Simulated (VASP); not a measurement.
TiSi2: single point with PBEsol

Crystal: TiSi2.

```xyz
3
Lattice="-1.4670 1.6942 4.1670 1.4670 -1.6942 4.1670 1.4670 1.6942 -4.1670" Properties=species:S:1:pos:R:3 pbc="T T T"
Ti    0.0000    0.0000    0.0000
Si    0.0000    0.0000    2.9034
Si    0.0000    0.0000    5.4305
```

This cell differs from its parent crystal: atoms shifted along a free coordinate.

| Quantity | Value |
| --- | --- |
| Program | VASP 6.6.1 |
| Task | single point |
| Functional | PBEsol |
| Potentials or basis | VASP PAW PBE potentials, release 64 (Ti_sv, Si) |
| Cutoff | 520 eV |
| k mesh | 18 × 18 × 18 |
| Occupations | gaussian, width 0.15 eV |
| Spin | no spin polarisation |

```json
{"Pressure": "3.9 GPa", "Largest force": "1.533 eV/Å", "Band gap on the k mesh": "zero (bands 10 and 11 overlap by 2.77 eV)"}
```

Forces on the atoms (eV/Å):
```
Ti   0.000  0.000  0.000
Si   0.000  0.000 -1.533
Si   0.000  0.000  1.533
```

Stress tensor (GPa, compression positive):
```
2.74 0.00 0.00
0.00 6.99 0.00
0.00 0.00 2.09
```

Levels at points of the mesh, in eV from the Fermi level:
```tsv
k point	band 7	band 8	band 9	band 10	band 11	band 12	band 13	band 14
(0.00, 0.00, 0.00)	-3.98	-1.58	-0.88	1.05	2.32	2.48	3.07	4.07
(0.50, 0.00, 0.00)	-4.39	-4.02	-0.59	0.51	2.16	2.61	3.47	3.76
(0.00, 0.50, 0.00)	-3.87	-3.80	-1.41	-0.29	1.09	3.42	3.68	3.75
(0.50, 0.50, 0.00)	-4.60	-3.92	-2.47	-1.46	-1.26	3.02	3.70	3.70
(0.50, 0.50, 0.50)	-1.33	-0.61	0.09	0.42	2.02	2.37	2.93	3.97
```

Run time: 16 min on 1 thread of Intel(R) Xeon(R) 6975P-C (Granite Rapids), with other jobs on the host, peak memory 0.68 GiB.

Caveat: the cell differs from its parent crystal (atoms shifted along a free coordinate); the cell stands under pressure; the PAW data sets were made with another functional, which shifts forces and pressure a little.
